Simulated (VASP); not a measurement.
# B3Te2 (Pm-3m) in VASP: notebook, part 2 of 2

VASP 6.6.1.

### Step 3. Single point, PBE

This run uses another cell than the first one, of 31.57 Å³/atom.

File INCAR:

```
PREC = Accurate
ENCUT = 500
EDIFF = 1E-6
ISMEAR = 0
SIGMA = 0.1
LREAL = F
LASPH = T
NELM = 120
ALGO = Normal
ISIF = 2
LWAVE = F
LCHARG = F
GGA = PE
NBANDS = 18
GGA_COMPAT = F
```

File KPOINTS:

```
regular mesh
0
Gamma
  4 4 4
```

File POSCAR:

```
B3Te2
1.0
    5.4046682400      0.0000000000      0.0000000000
    0.0000000000      5.4046682400      0.0000000000
    0.0000000000      0.0000000000      5.4046682400
B Te
3 2
Direct
    0.0000000000      0.5000000000      0.5000000000
    0.5000000000      0.0000000000      0.5000000000
    0.5000000000      0.5000000000      0.0000000000
    0.5000000000      0.5000000000      0.5000000000
    0.0000000000      0.0000000000      0.0000000000
```

Potentials or basis: VASP PAW PBE potentials, release 64 (B, Te).

Started as:

```bash
$ cat potpaw_PBE.64/B/POTCAR potpaw_PBE.64/Te/POTCAR > POTCAR
$ mpirun -np 1 vasp_std > vasp.out
```

OUTCAR:

```text
PREC = Accurate
   ENCUT = 500
   EDIFF = 1E-6
   ISMEAR = 0
   LREAL = F
   LASPH = T
   NELM = 120
   ISIF = 2
   GGA = PE

 ion  position               nearest neighbor table
   1  0.000  0.500  0.500-   4 2.70   4 2.70
   2  0.500  0.000  0.500-   4 2.70   4 2.70
   3  0.500  0.500  0.000-   4 2.70   4 2.70
   4  0.500  0.500  0.500-   1 2.70   2 2.70   3 2.70   3 2.70   2 2.70   1 2.70
   5  0.000  0.000  0.000-

  LATTYP: Found a simple cubic cell.
 ALAT       =     5.4046682400

  Lattice vectors:

 A1 = (   5.4046682400,   0.0000000000,   0.0000000000)
 A2 = (   0.0000000000,   5.4046682400,   0.0000000000)
 A3 = (   0.0000000000,   0.0000000000,   5.4046682400)

Analysis of symmetry for initial positions (statically):
=====================================================================
 Subroutine PRICEL returns:
 Original cell was already a primitive cell.

 Routine SETGRP: Setting up the symmetry group for a
 simple cubic supercell.

 Subroutine GETGRP returns: Found 48 space group operations
 (whereof 48 operations were pure point group operations)
 out of a pool of 48 trial point group operations.

The static configuration has the point symmetry O_h .

Analysis of symmetry for dynamics (positions and initial velocities):
=====================================================================
 Subroutine PRICEL returns:
 Original cell was already a primitive cell.

 Routine SETGRP: Setting up the symmetry group for a
 simple cubic supercell.

 Subroutine GETGRP returns: Found 48 space group operations
 (whereof 48 operations were pure point group operations)
 out of a pool of 48 trial point group operations.

The dynamic configuration has the point symmetry O_h .
[... 106 lines left out ...]
   EFERMI_NEDOS =   21; number of points for ismear=-14 and -15
   IALGO  =     38    algorithm
   IMIX   =      4    mixing-type and parameters
     AMIX     =   0.40;   BMIX     =  1.00
     AMIX_MAG =   1.60;   BMIX_MAG =  1.00
  volume/ion in A,a.u.               =      31.57       213.08
  Fermi-wavevector in a.u.,A,eV,Ry     =   0.835691  1.579226  9.502022  0.698379
  Thomas-Fermi vector in A             =   1.949291
   LORBIT       =      0    0 simple, 1 ext, 2 COOP (PROOUT), +10 PAW based schemes
   GGA     = PE    functional components
   LHFCALC =     F    Hartree Fock is set to
   AEXX    =    0.0000 exact exchange contribution
   IVDW    =     0    specifies the selected vdW correction
   LEPSILON=     F    determine dielectric tensor
   LRPA    =     F    only Hartree local field effects (RPA)
 non-spin polarized calculation
 Gauss-broadening in eV      SIGMA  =   0.10
  energy-cutoff  :      500.00
  volume of cell :      157.87
 maximum number of plane-waves:      4032
 NGX is ok and might be reduce to    40

 number of electron      21.0000000 magnetization

 Free energy of the ion-electron system (eV)
  ---------------------------------------------------
  ext. energy  EPLUGINS =         0.00000000
  ---------------------------------------------------
  free energy    TOTEN  =       -13.42896772 eV

  energy without entropy =      -13.42237396  energy(sigma->0) =      -13.42567084

 E-fermi :   1.5205     XC(G=0):  -7.8461

 val. band max:        1.5096242909   @ k =   0.5000   0.0000   0.0000
 cond. band min:       1.6895360940   @ k =   0.5000   0.2500   0.2500
 fundamental gap:      0.1799118031
 Fermi energy:         1.5204548737

 k-point     1 :       0.0000    0.0000    0.0000
  band No.  band energies     occupation
      1     -10.7091      2.00000
      2      -8.1384      2.00000
      3      -3.4325      2.00000
      4      -3.4325      2.00000
      5      -2.7466      2.00000
      6      -2.7466      2.00000
[... 187 lines left out ...]
      5      -4.9727      2.00000
      6      -0.5589      2.00000
[... 10 lines left out ...]
     17       3.6045      0.00000
     18       3.6045      0.00000

------------------------ aborting loop because EDIFF is reached ----------------------------------------

  FORCE on cell =-STRESS in cart. coord.  units (eV):
  Direction    XX          YY          ZZ          XY          YZ          ZX
  --------------------------------------------------------------------------------------
  -------------------------------------------------------------------------------------
  Total       -9.1312844     -9.1312844     -9.1312844     -0.0000000     -0.0000000      0.0000000
  in kB      -92.6691818    -92.6691818    -92.6691818     -0.0000000     -0.0000000      0.0000000
  external PRESSURE =     -92.6691818 kB  Pullay stress =       0.0000000 kB

 VOLUME and BASIS-vectors are now :
 -----------------------------------------------------------------------------
  energy-cutoff  :      500.00
  volume of cell :      157.87
      direct lattice vectors                 reciprocal lattice vectors
     5.404668240  0.000000000  0.000000000     0.185025233  0.000000000  0.000000000
     0.000000000  5.404668240  0.000000000     0.000000000  0.185025233  0.000000000
     0.000000000  0.000000000  5.404668240     0.000000000  0.000000000  0.185025233

 POSITION                                       TOTAL-FORCE (eV/Angst)
 -----------------------------------------------------------------------------------
      0.00000      2.70233      2.70233         0.000000      0.000000      0.000000
      2.70233      0.00000      2.70233         0.000000      0.000000      0.000000
      2.70233      2.70233      0.00000         0.000000      0.000000      0.000000
      2.70233      2.70233      2.70233         0.000000      0.000000      0.000000
      0.00000      0.00000      0.00000         0.000000      0.000000      0.000000
 -----------------------------------------------------------------------------------
    total drift:                                0.000000     -0.000000     -0.000000

  FREE ENERGIE OF THE ION-ELECTRON SYSTEM (eV)
  ---------------------------------------------------
  free  energy   TOTEN  =       -13.4289677176 eV

  energy  without entropy=      -13.4223739648  energy(sigma->0) =      -13.42567084
```

It took 23 s on 1 thread of Intel Xeon 8481C, shared host; peak memory 0.24 GiB.

Results:

```yaml
Free_energy: -13.4290 eV
Pressure: -9.3 GPa
Band_gap_on_the_k_mesh: zero (an odd number of electrons rules out a gap without spin polarisation)
```

Levels at points of the mesh, in eV from the Fermi level:
```
           k point  band 8  band 9  band 10  band 11  band 12  band 13  band 14  band 15
(0.00, 0.00, 0.00)   -3.95   -0.78    -0.78    -0.78     1.20     1.20     1.20     2.11
(0.50, 0.00, 0.00)   -0.97   -0.97    -0.34    -0.01     0.79     1.13     1.13     1.29
(0.50, 0.50, 0.00)   -1.06   -0.47    -0.46     0.43     0.43     0.52     0.52     0.55
(0.50, 0.50, 0.50)   -2.08    0.57     0.57     0.79     0.79     0.79     1.66     1.66
```

Caveat: the cell stands under tension; spin-orbit coupling is left out, which moves the levels of the heavy elements; an odd number of electrons without spin polarisation forces a metal; a magnetic or distorted state may lie lower.

The gap in the log of VASP goes by the Fermi energy; the results here count the filled bands.